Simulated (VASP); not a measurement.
# CoW3 (P4/mmm) in VASP: notebook

CoW3 is run at these levels: PBEsol; tasks: single point.

Program: VASP 6.6.1. These are calculated values, not measurements. Logs are shortened: lines on timing, memory, paths and dates and some standing lists are left out, and cuts for length are marked.

## (1) The cell of the first run

Symmetry: P4/mmm, No. 123, tetragonal system. Conventional cell: a = 3.858 Å, b = 3.858 Å, c = 3.742 Å, α = 90.00°, β = 90.00°, γ = 90.00°. Co (site symmetry 4/mmm) has 12 W at 2.69 to 2.73 Å within 3.5 Å. Within 3.5 Å of W (site symmetry mmm) lie 4 Co at 2.69 Å and 8 W at 2.69 to 2.73 Å. Within 3.5 Å of W (site symmetry 4/mmm) lie 8 W at 2.69 Å and 4 Co at 2.73 Å.

## (2) Single point, PBEsol (strain -0.0300 x Voigt [0, 1, 0, 0, 0, 0])

INCAR reads:

```
ALGO = Fast ; EDIFF = 1E-7
ENCUT = 520 ; GGA = PS
ISIF = 2 ; ISMEAR = 0
LASPH = True ; LCHARG = False
LREAL = False ; LWAVE = False
NBANDS = 34 ; NELM = 100
PREC = Accurate ; SIGMA = 0.15
```

KPOINTS reads:

```
k-points
0
Gamma
  12 12 12
```

POSCAR reads:

```
CoW3
1.0
    3.8582449849      0.0000000000      0.0000000000
    0.0000000000      3.7424976354      0.0000000000
    0.0000000000      0.0000000000      3.8582449849
Co W
1 3
Direct
    0.0000000000      0.0000000000      0.0000000000
    0.0000000000      0.5000000000      0.5000000000
    0.5000000000      0.0000000000      0.5000000000
    0.5000000000      0.5000000000      0.0000000000
```

Potentials or basis: VASP PAW PBE potentials, release 64 (Co, W_sv).

Run with:

```
cat potpaw_PBE.64/Co/POTCAR potpaw_PBE.64/W_sv/POTCAR > POTCAR
mpirun -np 1 vasp_std > vasp.out
```

OUTCAR:

```text
EDIFF = 1E-7
   ENCUT = 520
   GGA = PS
   ISIF = 2
   ISMEAR = 0
   LASPH = True
   LREAL = False
   NELM = 100
   PREC = Accurate

 ion  position               nearest neighbor table
   1  0.000  0.000  0.000-   2 2.69   4 2.69   2 2.69   2 2.69   4 2.69   2 2.69   4 2.69   4 2.69
                             3 2.73   3 2.73   3 2.73   3 2.73
   2  0.000  0.500  0.500-   1 2.69   3 2.69   1 2.69   1 2.69   3 2.69   1 2.69   3 2.69   3 2.69
                             4 2.73   4 2.73   4 2.73   4 2.73
   3  0.500  0.000  0.500-   2 2.69   4 2.69   4 2.69   2 2.69   4 2.69   4 2.69   2 2.69   2 2.69
                             1 2.73   1 2.73   1 2.73   1 2.73
   4  0.500  0.500  0.000-   1 2.69   3 2.69   3 2.69   1 2.69   3 2.69   3 2.69   1 2.69   1 2.69
                             2 2.73   2 2.73   2 2.73   2 2.73

  LATTYP: Found a simple tetragonal cell.
 ALAT       =     3.8582449849
 C/A-ratio  =     0.9700000000

  Lattice vectors:

 A1 = (  -3.8582449849,   0.0000000000,   0.0000000000)
 A2 = (   0.0000000000,   0.0000000000,   3.8582449849)
 A3 = (   0.0000000000,   3.7424976354,   0.0000000000)

Analysis of symmetry for initial positions (statically):
=====================================================================
 Subroutine PRICEL returns:
 Original cell was already a primitive cell.

 Routine SETGRP: Setting up the symmetry group for a
 simple tetragonal supercell.

 Subroutine GETGRP returns: Found 16 space group operations
 (whereof 16 operations were pure point group operations)
 out of a pool of 16 trial point group operations.

The static configuration has the point symmetry D_4h.

Analysis of symmetry for dynamics (positions and initial velocities):
=====================================================================
 Subroutine PRICEL returns:
 Original cell was already a primitive cell.

 Routine SETGRP: Setting up the symmetry group for a
 simple tetragonal supercell.

 Subroutine GETGRP returns: Found 16 space group operations
 (whereof 16 operations were pure point group operations)
 out of a pool of 16 trial point group operations.

The dynamic configuration has the point symmetry D_4h.

 Subroutine INISYM returns: Found 16 space group operations
 (whereof 16 operations are pure point group operations),
 and found     1 'primitive' translations

----------------------------------------------------------------------------------------

                                     Primitive cell

  volume of cell :      55.7110

  direct lattice vectors                    reciprocal lattice vectors
     3.858244985  0.000000000  0.000000000     0.259185201  0.000000000  0.000000000
     0.000000000  3.742497635  0.000000000     0.000000000  0.267201238  0.000000000
     0.000000000  0.000000000  3.858244985     0.000000000  0.000000000  0.259185201

  length of vectors
     3.858244985  3.742497635  3.858244985     0.259185201  0.267201238  0.259185201

  position of ions in fractional coordinates (direct lattice)
     0.000000000  0.000000000  0.000000000
     0.000000000  0.500000000  0.500000000
     0.500000000  0.000000000  0.500000000
     0.500000000  0.500000000  0.000000000

  ion indices of the primitive-cell ions
   primitive index   ion index
                 1           1
                 2           2
                 3           3
                 4           4

----------------------------------------------------------------------------------------

 KPOINTS: k-points

Automatic generation of k-mesh.
 Grid dimensions read from file:
 generate k-points for:   12   12   12

 Generating k-lattice:

  Cartesian coordinates                     Fractional coordinates (reciprocal lattice)
     0.021598767  0.000000000  0.000000000     0.083333333  0.000000000  0.000000000
     0.000000000  0.022266770  0.000000000     0.000000000  0.083333333  0.000000000
     0.000000000  0.000000000  0.021598767     0.000000000  0.000000000  0.083333333

  Length of vectors
     0.021598767  0.022266770  0.021598767

  Shift w.r.t. Gamma in fractional coordinates (k-lattice)
     0.000000000  0.000000000  0.000000000

 Subroutine IBZKPT returns following result:
 ===========================================

 Found    196 irreducible k-points:

 Following reciprocal coordinates:
            Coordinates               Weight
  0.000000  0.000000  0.000000      1.000000
  0.083333  0.000000  0.000000      4.000000
  0.166667  0.000000  0.000000      4.000000
  0.250000  0.000000  0.000000      4.000000
  0.333333  0.000000  0.000000      4.000000
  0.416667  0.000000  0.000000      4.000000
[... 16 lines left out ...]
  0.083333  0.250000  0.000000      8.000000
  0.166667  0.250000  0.000000      8.000000
 [... further k-points ...]
   k-points           NKPTS =    196   k-points in BZ     NKDIM =    196   number of bands    NBANDS=     34
   number of dos      NEDOS =    301   number of ions     NIONS =      4
   total plane-waves  NPLWV =  25200
   dimension x,y,z NGX =    30 NGY =   28 NGZ =   30
   dimension x,y,z NGXF=    60 NGYF=   56 NGZF=   60
   ions per type =               1   3
   NGX,Y,Z   is equivalent  to a cutoff of  12.93, 12.44, 12.93 a.u.
   NGXF,Y,Z  is equivalent  to a cutoff of  25.85, 24.88, 25.85 a.u.
 SYSTEM =  unknown system
   PREC   = accura    normal or accurate (medium, high low for compatibility)
   ISTART =      0    job   : 0-new  1-cont  2-samecut
   ICHARG =      2    charge: 1-file 2-atom 10-const
   ISPIN  =      1    spin polarized calculation?
   LNONCOLLINEAR =      F non collinear calculations
   LSORBIT =      F    spin-orbit coupling
   LASPH  =      T    aspherical Exc in radial PAW
   ENCUT  =  520.0 eV  38.22 Ry    6.18 a.u.   7.17  6.96  7.17*2*pi/ulx,y,z
   NELM   =    100;   NELMIN=  2; NELMDL= -5     # of ELM steps
   EDIFF  = 0.1E-06   stopping-criterion for ELM
   LREAL  =      F    real-space projection
   EDIFFG = 0.1E-05   stopping-criterion for IOM
   NSW    =      0    number of steps for IOM
   IBRION =     -1    ionic relax: 0-MD 1-quasi-New 2-CG
   NFREE  =      0    steps in history (QN), initial steepest desc. (CG)
   ISIF   =      2    stress and relaxation
   ISYM   =      2    0-nonsym 1-usesym 2-fastsym
   POTIM  = 0.5000    time-step for ionic-motion
   TEBEG  =    0.0;   TEEND  =   0.0 temperature during run
   PSTRESS=    0.0 pullay stress
   NELECT =      51.0000    total number of electrons
   NUPDOWN=      -1.0000    fix difference up-down
   EMIN   =  10.00;   EMAX   =-10.00  energy-range for DOS
   EFERMI =   0.00;   METHOD = LEGACY
   ISMEAR =     0;   SIGMA  =   0.15  broadening in eV -4-tet -1-fermi 0-gaus
   EFERMI_NEDOS =   21; number of points for ismear=-14 and -15
   IALGO  =     68    algorithm
   IMIX   =      4    mixing-type and parameters
     AMIX     =   0.40;   BMIX     =  1.00
     AMIX_MAG =   1.60;   BMIX_MAG =  1.00
  volume/ion in A,a.u.               =      13.93        93.99
  Fermi-wavevector in a.u.,A,eV,Ry     =   1.589588  3.003885 34.379055  2.526789
  Thomas-Fermi vector in A             =   2.688414
   LORBIT       =      0    0 simple, 1 ext, 2 COOP (PROOUT), +10 PAW based schemes
   GGA     = PS    functional components
   LHFCALC =     F    Hartree Fock is set to
   AEXX    =    0.0000 exact exchange contribution
   IVDW    =     0    specifies the selected vdW correction
   LEPSILON=     F    determine dielectric tensor
   LRPA    =     F    only Hartree local field effects (RPA)
 non-spin polarized calculation
 RMM-DIIS sequential band-by-band and
 Gauss-broadening in eV      SIGMA  =   0.15
  energy-cutoff  :      520.00
  volume of cell :       55.71
 maximum number of plane-waves:      1520
 NGX is ok and might be reduce to    30
   NGX = 15   NGY = 13   NGZ = 15

 number of electron      51.0000003 magnetization

 Free energy of the ion-electron system (eV)
  ---------------------------------------------------
  ext. energy  EPLUGINS =         0.00000000
  ---------------------------------------------------
  free energy    TOTEN  =       -48.09283326 eV

  energy without entropy =      -48.04250336  energy(sigma->0) =      -48.06766831

 E-fermi :  11.2600     XC(G=0): -13.9869

 val. band max:       11.2591489328   @ k =   0.3333   0.0000   0.0833
 cond. band min:      11.2617612587   @ k =   0.2500   0.2500   0.0833
 fundamental gap:      0.0026123259
 Fermi energy:        11.2600061823

 k-point     1 :       0.0000    0.0000    0.0000
  band No.  band energies     occupation
      1     -62.2960      2.00000
      2     -62.1051      2.00000
      3     -62.0508      2.00000
      4     -27.1280      2.00000
      5     -27.1280      2.00000
      6     -27.1149      2.00000
[... 26 lines left out ...]
     33      17.4964      0.00000
     34      18.1571      0.00000

 k-point     2 :       0.0833    0.0000    0.0000
  band No.  band energies     occupation
      1     -62.2927      2.00000
      2     -62.1073      2.00000
      3     -62.0518      2.00000
      4     -27.1173      2.00000
      5     -27.1095      2.00000
      6     -27.1032      2.00000
[... 26 lines left out ...]
     33      17.2774      0.00000
     34      18.3431      0.00000

 k-point     3 :       0.1667    0.0000    0.0000
  band No.  band energies     occupation
      1     -62.2834      2.00000
      2     -62.1142      2.00000
      3     -62.0542      2.00000
      4     -27.0864      2.00000
      5     -27.0696      2.00000
      6     -27.0547      2.00000
[... 26 lines left out ...]
     33      16.7013      0.00000
     34      18.5153      0.00000
[... 704 lines left out ...]
 k-point    23 :       0.0833    0.2500    0.0000
  band No.  band energies     occupation
      1     -62.2666      2.00000
      2     -62.1069      2.00000
      3     -62.0778      2.00000
      4     -27.0571      2.00000
      5     -27.0081      2.00000
      6     -26.9025      2.00000
[... 26 lines left out ...]
     33      16.0352      0.00000
     34      17.7564      0.00000

 k-point    24 :       0.1667    0.2500    0.0000
  band No.  band energies     occupation
      1     -62.2585      2.00000
      2     -62.1138      2.00000
      3     -62.0789      2.00000
      4     -27.0909      2.00000
      5     -26.9750      2.00000
      6     -26.8135      2.00000
[... 26 lines left out ...]
     33      16.0400      0.00000
     34      17.0564      0.00000

 [... further k-points ...]

------------------------ aborting loop because EDIFF is reached ----------------------------------------

  FORCE on cell =-STRESS in cart. coord.  units (eV):
  Direction    XX          YY          ZZ          XY          YZ          ZX
  --------------------------------------------------------------------------------------
  -------------------------------------------------------------------------------------
  Total        3.5322575      3.8539871      3.5322575     -0.0000000      0.0000000      0.0000000
  in kB      101.5831804    110.8357079    101.5831804     -0.0000000      0.0000000      0.0000000
  external PRESSURE =     104.6673562 kB  Pullay stress =       0.0000000 kB

 VOLUME and BASIS-vectors are now :
 -----------------------------------------------------------------------------
  energy-cutoff  :      520.00
  volume of cell :       55.71
      direct lattice vectors                 reciprocal lattice vectors
     3.858244985  0.000000000  0.000000000     0.259185201  0.000000000  0.000000000
     0.000000000  3.742497635  0.000000000     0.000000000  0.267201238  0.000000000
     0.000000000  0.000000000  3.858244985     0.000000000  0.000000000  0.259185201

 POSITION                                       TOTAL-FORCE (eV/Angst)
 -----------------------------------------------------------------------------------
      0.00000      0.00000      0.00000         0.000000      0.000000      0.000000
      0.00000      1.87125      1.92912         0.000000      0.000000      0.000000
      1.92912      0.00000      1.92912         0.000000      0.000000      0.000000
      1.92912      1.87125      0.00000         0.000000      0.000000      0.000000
 -----------------------------------------------------------------------------------
    total drift:                                0.000000      0.000000     -0.000000

  FREE ENERGIE OF THE ION-ELECTRON SYSTEM (eV)
  ---------------------------------------------------
  free  energy   TOTEN  =       -48.0928332609 eV

  energy  without entropy=      -48.0425033622  energy(sigma->0) =      -48.06766831
```

Run time: 13 min. Hardware: 1 thread of Intel Xeon 8259CL, shared host; peak memory 0.4 GiB.

What came out:

```
Free energy            : -48.0928 eV
Pressure               : 10.5 GPa
Band gap on the k mesh : zero (an odd number of electrons rules out a gap without spin polarisation)
```

Caveat: the cell differs from its parent crystal (strain -0.0300 x Voigt [0, 1, 0, 0, 0, 0]); the cell stands under pressure; the PAW data sets were made with another functional, which shifts forces and pressure a little; spin-orbit coupling is left out, which moves the levels of the heavy elements; the run has no spin polarisation. Spin polarisation is off, so any magnetic state and its effect on volume and gap are missing.

## (3) Single point, PBEsol (strain -0.0150 x Voigt [0, 1, 0, 0, 0, 0])

INCAR reads:

```
SYSTEM = CoW3
PREC = Accurate ; ENCUT = 520
EDIFF = 1E-6 ; ISMEAR = 0
SIGMA = 0.15 ; LREAL = .False.
LASPH = .True. ; NELM = 60
ALGO = Fast ; ISIF = 2
LWAVE = .False. ; LCHARG = .False.
GGA = PS ; NBANDS = 34
```

KPOINTS reads:

```
regular mesh
0
Gamma
  12 12 12
  0 0 0
```

Changes to POSCAR since step 2:

```diff
@@ -3,3 +3,3 @@
     3.8582449849      0.0000000000      0.0000000000
-    0.0000000000      3.7424976354      0.0000000000
+    0.0000000000      3.8003713101      0.0000000000
     0.0000000000      0.0000000000      3.8582449849
```

Potentials or basis: VASP PAW PBE potentials, release 64 (Co, W_sv).

Run with:

```
cat potpaw_PBE.64/Co/POTCAR potpaw_PBE.64/W_sv/POTCAR > POTCAR
mpirun -np 1 vasp_std > vasp.out
```

Wall time 12 min (1 thread of Intel Xeon 8259CL, shared host); peak memory 0.41 GiB.

The run converged. Its results:

```yaml
Free_energy: -48.1382 eV
Pressure: 5.4 GPa
Band_gap_on_the_k_mesh: zero (an odd number of electrons rules out a gap without spin polarisation)
```

Stress tensor (GPa, compression positive):
```
5.20 0.00 0.00
0.00 5.70 0.00
0.00 0.00 5.20
```

Levels at points of the mesh, in eV from the Fermi level:
| k point | band 21 | band 22 | band 23 | band 24 | band 25 | band 26 | band 27 | band 28 | band 29 | band 30 |
| --- | --- | --- | --- | --- | --- | --- | --- | --- | --- | --- |
| (0.00, 0.00, 0.00) | -1.18 | -1.05 | 0.37 | 0.47 | 3.04 | 3.08 | 3.08 | 3.15 | 3.15 | 3.46 |
| (0.50, 0.00, 0.00) | -2.04 | -1.97 | -1.10 | -0.02 | 0.28 | 0.29 | 0.62 | 1.05 | 1.90 | 1.94 |
| (0.00, 0.50, 0.00) | -2.01 | -2.01 | -1.04 | 0.21 | 0.22 | 0.22 | 0.77 | 0.99 | 1.84 | 1.84 |
| (0.50, 0.50, 0.00) | -2.14 | -2.10 | -2.10 | -1.89 | -0.99 | 0.61 | 0.61 | 1.05 | 1.06 | 1.16 |
| (0.50, 0.00, 0.50) | -2.12 | -2.03 | -2.03 | -1.90 | -1.01 | 0.58 | 0.58 | 0.98 | 0.98 | 1.09 |
| (0.50, 0.50, 0.50) | -1.27 | -1.02 | -0.80 | -0.80 | 0.55 | 0.57 | 0.57 | 1.35 | 2.54 | 2.65 |

Caveat: the cell differs from its parent crystal (strain -0.0150 x Voigt [0, 1, 0, 0, 0, 0]); the cell stands under pressure; the PAW data sets were made with another functional, which shifts forces and pressure a little; spin-orbit coupling is left out, which moves the levels of the heavy elements; the run has no spin polarisation. Spin polarisation is off, so any magnetic state and its effect on volume and gap are missing.

## (4) Single point, PBEsol (strain +0.0600 x Voigt [0, 1, 0, 0, 0, 0])

INCAR reads:

```
SYSTEM = CoW3
ALGO = Fast
EDIFF = 1E-6
ENCUT = 520
GGA = PS
ISIF = 2
ISMEAR = 0
LASPH = .True.
LCHARG = .False.
LREAL = .False.
LWAVE = .False.
NBANDS = 34
NELM = 100
PREC = Accurate
SIGMA = 0.15
```

KPOINTS reads:

```
k-points
0
Gamma
  12 12 12
  0 0 0
```

Changes to POSCAR since step 3:

```diff
@@ -3,3 +3,3 @@
     3.8582449849      0.0000000000      0.0000000000
-    0.0000000000      3.8003713101      0.0000000000
+    0.0000000000      4.0897396840      0.0000000000
     0.0000000000      0.0000000000      3.8582449849
```

Run with:

```
cat potpaw_PBE.64/Co/POTCAR potpaw_PBE.64/W_sv/POTCAR > POTCAR
mpirun -np 1 vasp_std > vasp.out
```

Run time: 13 min. Hardware: 1 thread of Intel Xeon 8259CL, shared host; peak memory 0.43 GiB.

The run converged. Its results:

```yaml
Free_energy: -47.9796 eV
Pressure: -14.8 GPa
Band_gap_on_the_k_mesh: zero (an odd number of electrons rules out a gap without spin polarisation)
```

Stress tensor (GPa, compression positive):
```
-14.09   0.00   0.00
  0.00 -16.32   0.00
  0.00   0.00 -14.09
```

Levels at points of the mesh, in eV from the Fermi level:
| k point | band 21 | band 22 | band 23 | band 24 | band 25 | band 26 | band 27 | band 28 | band 29 | band 30 |
| --- | --- | --- | --- | --- | --- | --- | --- | --- | --- | --- |
| (0.00, 0.00, 0.00) | -0.85 | -0.85 | 0.15 | 0.53 | 2.18 | 2.71 | 2.71 | 2.86 | 3.29 | 3.29 |
| (0.50, 0.00, 0.00) | -2.01 | -1.75 | -0.92 | 0.13 | 0.15 | 0.29 | 0.78 | 0.84 | 1.50 | 1.72 |
| (0.00, 0.50, 0.00) | -1.86 | -1.86 | -1.15 | -0.46 | 0.32 | 0.36 | 0.36 | 1.05 | 1.58 | 2.06 |
| (0.50, 0.50, 0.00) | -1.92 | -1.84 | -1.82 | -1.73 | -0.90 | 0.49 | 0.51 | 0.91 | 0.95 | 0.99 |
| (0.50, 0.00, 0.50) | -1.93 | -1.93 | -1.91 | -1.68 | -0.87 | 0.60 | 0.60 | 1.13 | 1.13 | 1.20 |
| (0.50, 0.50, 0.50) | -1.16 | -0.74 | -0.74 | -0.32 | 0.40 | 0.40 | 0.47 | 1.02 | 2.24 | 2.24 |

Caveat: the cell differs from its parent crystal (strain +0.0600 x Voigt [0, 1, 0, 0, 0, 0]); the cell stands under tension; the PAW data sets were made with another functional, which shifts forces and pressure a little; spin-orbit coupling is left out, which moves the levels of the heavy elements; the run has no spin polarisation. Spin polarisation is off, so any magnetic state and its effect on volume and gap are missing.

## (5) Summary

```tsv
cell	further INCAR settings	gap on the mesh (eV)	pressure (GPa)
a = 3.858, b = 3.742 Å, 4 atoms	ALGO = Fast; EDIFF = 1e-07; NBANDS = 34	none	10.5
a = 3.858, b = 3.800 Å, 4 atoms	ALGO = Fast; EDIFF = 1e-06; NBANDS = 34	none	5.4
a = 3.858, b = 4.090 Å, 4 atoms	ALGO = Fast; EDIFF = 1e-06; NBANDS = 34	none	-14.8
```

Alike in all rows: task single point; level PBEsol; potentials or basis VASP PAW PBE potentials, release 64 (Co, W_sv); no spin polarisation; k mesh 12 × 12 × 12; cutoff (eV) 520; smearing gaussian 0.15 eV.

Caveats: the PAW data sets were made with another functional, which shifts forces and pressure a little; spin-orbit coupling is left out, which moves the levels of the heavy elements; the run has no spin polarisation; the cell stands under pressure (at least some runs); the cell stands under tension (at least some runs).

Absolute energies hang on the potentials; compare differences alone.
